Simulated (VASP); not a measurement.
# Be (P6_3/mmc) in VASP: a series of runs, part 2 of 2

VASP 6.6.1.

## Step 3: Relaxation of cell and atoms, PBE

This run uses another cell than the first one, of 7.43 Å³/atom.

Contents of INCAR:

```
ALGO = Fast
EDIFF = 1E-6
EDIFFG = -0.005
ENCUT = 600
GGA = PE
IBRION = 2
ISIF = 3
ISMEAR = 0
LASPH = T
LCHARG = F
LREAL = F
LWAVE = F
NELM = 100
NSW = 70
PREC = Accurate
SIGMA = 0.1
```

Contents of KPOINTS:

```
k-points
0
Gamma
  21 21 12
```

Contents of POSCAR:

```
Be
1.0
    2.2142215395      0.0000000000      0.0000000000
   -1.1071107697      1.9175721028      0.0000000000
    0.0000000000      0.0000000000      3.5000027202
Be
2
Direct
    0.3333333333      0.6666666667      0.2500000000
    0.6666666667      0.3333333333      0.7500000000
```

Potentials or basis: VASP PAW PBE potentials, release 64 (Be).

Started as:

```
cat potpaw_PBE.64/Be/POTCAR > POTCAR
mpirun -np 1 vasp_std > vasp.out
```

OUTCAR:

```text
EDIFF = 1E-6
   EDIFFG = -0.005
   ENCUT = 600
   GGA = PE
   IBRION = 2
   ISIF = 3
   ISMEAR = 0
   LASPH = T
   LREAL = F
   NELM = 100
   NSW = 70
   PREC = Accurate

 ion  position               nearest neighbor table
   1  0.333  0.667  0.250-   2 2.17   2 2.17   2 2.17   2 2.17   2 2.17   2 2.17
   2  0.667  0.333  0.750-   1 2.17   1 2.17   1 2.17   1 2.17   1 2.17   1 2.17

  LATTYP: Found a hexagonal cell.
 ALAT       =     2.2142215395
 C/A-ratio  =     1.5806922016

  Lattice vectors:

 A1 = (   2.2142215395,   0.0000000000,   0.0000000000)
 A2 = (  -1.1071107697,   1.9175721028,   0.0000000000)
 A3 = (   0.0000000000,   0.0000000000,   3.5000027202)

Analysis of symmetry for initial positions (statically):
=====================================================================
 Subroutine PRICEL returns:
 Original cell was already a primitive cell.

 Routine SETGRP: Setting up the symmetry group for a
 hexagonal supercell.

 Subroutine GETGRP returns: Found 24 space group operations
 (whereof 12 operations were pure point group operations)
 out of a pool of 24 trial point group operations.

The static configuration has the point symmetry D_3d.
[... 172 lines left out ...]
  --------------------------------------------------------------------------------------
  -------------------------------------------------------------------------------------
  Total        0.8017789      0.8017789      0.8050332      0.0000000      0.0000000     -0.0000000
  in kB       86.4418490     86.4418490     86.7927080      0.0000000      0.0000000     -0.0000000
  external PRESSURE =      86.5588020 kB  Pullay stress =       0.0000000 kB
[... 203 lines left out ...]
--------------------------------------- Ionic step        7  -------------------------------------------

 number of electron       4.0000000 magnetization

 Free energy of the ion-electron system (eV)
  ---------------------------------------------------
  ext. energy  EPLUGINS =         0.00000000
  ---------------------------------------------------
  free energy    TOTEN  =        -7.53056390 eV

  energy without entropy =       -7.52902401  energy(sigma->0) =       -7.52979395

 E-fermi :   7.0565     XC(G=0): -10.6013

 val. band max:        7.0180608248   @ k =   0.2857   0.2381   0.0833
 cond. band min:       7.0589811873   @ k =   0.3333   0.2857   0.3333
 fundamental gap:      0.0409203625
 Fermi energy:         7.0564953276

 k-point     1 :       0.0000    0.0000    0.0000
  band No.  band energies     occupation
      1      -4.3298      2.00000
      2       2.5678      2.00000
      3       8.1027      0.00000
      4      23.0165      0.00000
      5      23.0165      0.00000
      6      25.8548      0.00000
[... 199 lines left out ...]
 k-point    24 :       0.1905    0.0952    0.0000
  band No.  band energies     occupation
      1      -2.4993      2.00000
      2       4.9470      2.00000
      3       8.4197      0.00000
      4      15.2280      0.00000
      5      17.5088      0.00000
      6      23.2844      0.00000

 [... further k-points ...]
[... 5 lines left out ...]
  --------------------------------------------------------------------------------------
  -------------------------------------------------------------------------------------
  Total        0.0003875      0.0003875      0.0012587      0.0000000     -0.0000000      0.0000000
  in kB        0.0392116      0.0392116      0.1273667      0.0000000     -0.0000000      0.0000000
  external PRESSURE =       0.0685966 kB  Pullay stress =       0.0000000 kB
[... 17 lines left out ...]
  FREE ENERGIE OF THE ION-ELECTRON SYSTEM (eV)
  ---------------------------------------------------
  free  energy   TOTEN  =        -7.5305638950 eV

  energy  without entropy=       -7.5290240081  energy(sigma->0) =       -7.52979395

 reached required accuracy - stopping structural energy minimisation
```

OSZICAR:

```text
N       E                     dE             d eps       ncg     rms          rms(c)
DAV:   1    -0.153757350814E+01   -0.15376E+01   -0.19832E+03  4050   0.621E+02
DAV:   2    -0.754712284360E+01   -0.60095E+01   -0.56490E+01  6288   0.745E+01
DAV:   3    -0.758165781478E+01   -0.34535E-01   -0.34115E-01  5238   0.510E+00
[... 31 lines left out ...]
RMM:   2    -0.753055757608E+01    0.28548E-07   -0.14695E-07  2095   0.352E-03
   6 F= -.75305576E+01 E0= -.75297884E+01  d E =-.912600E-04
       N       E                     dE             d eps       ncg     rms          rms(c)
DAV:   1    -0.753056427654E+01   -0.66719E-05   -0.24391E-05  4518   0.650E-02    0.201E-03
RMM:   2    -0.753056389500E+01    0.38154E-06   -0.35476E-08  2145   0.250E-03
   7 F= -.75305639E+01 E0= -.75297940E+01  d E =-.631892E-05
```

CONTCAR:

```text
Be
   1.00000000000000
     2.2635615459710348    0.0000000000012922   -0.0000000000000000
    -1.1317807729332838    1.9603018018252407   -0.0000000000000000
    -0.0000000000000000    0.0000000000000000    3.5682223371330015
  Be
     2
Direct
     0.3333333332999970    0.6666666667000030    0.2500000000000000
     0.6666666667000030    0.3333333332999970    0.7500000000000000

  0.00000000E+00  0.00000000E+00  0.00000000E+00
  0.00000000E+00  0.00000000E+00  0.00000000E+00
```

Wall time 40 s (1 thread of Intel Xeon Platinum 8559C (Emerald Rapids), shared host); peak memory 0.15 GiB.

What came out:

```
Free energy                           : -7.5306 eV
Relaxed volume                        : 7.92 Å³/atom
Relaxed cell                          : a = 2.264 Å, b = 2.264 Å, c = 3.568 Å, α = 90.00°, β = 90.00°, γ = 120.00°
Space group after relaxing (to 0.1 Å) : P6_3/mmc (No. 194)
Energy gained by relaxing             : 12.5 meV/atom
Ionic steps                           : 7
Pressure after relaxing               : 0.0 GPa
Band gap on the k mesh                : zero (bands 2 and 3 overlap by 2.08 eV)
```

Step by step:
| step | energy change (eV) | largest force (eV/Å) | pressure (GPa) | volume (Å³) |
| --- | --- | --- | --- | --- |
| 1 | 0.0000 | 0.0000 | 8.66 | 14.86 |
| 2 | -0.0248 | 0.0000 | 0.70 | 15.74 |
| 3 | -0.0249 | 0.0000 | -0.03 | 15.83 |
| 4 | -0.0249 | 0.0000 | 0.13 | 15.81 |
| 5 | -0.0250 | 0.0000 | 0.13 | 15.82 |
| 6 | -0.0250 | 0.0000 | 0.13 | 15.82 |
| 7 | -0.0250 | 0.0000 | 0.01 | 15.83 |

Final structure:
```xyz
2
Lattice="2.2636 0.0000 0.0000 -1.1318 1.9603 0.0000 0.0000 0.0000 3.5682" Properties=species:S:1:pos:R:3 pbc="T T T"
Be    0.0000    1.3069    0.8921
Be    1.1318    0.6534    2.6762
```

PBE usually gives volumes a little too large and moduli too small. Zero-point motion and thermal expansion aren't in these numbers.

The gap in the log of VASP goes by the Fermi energy; the results here count the filled bands.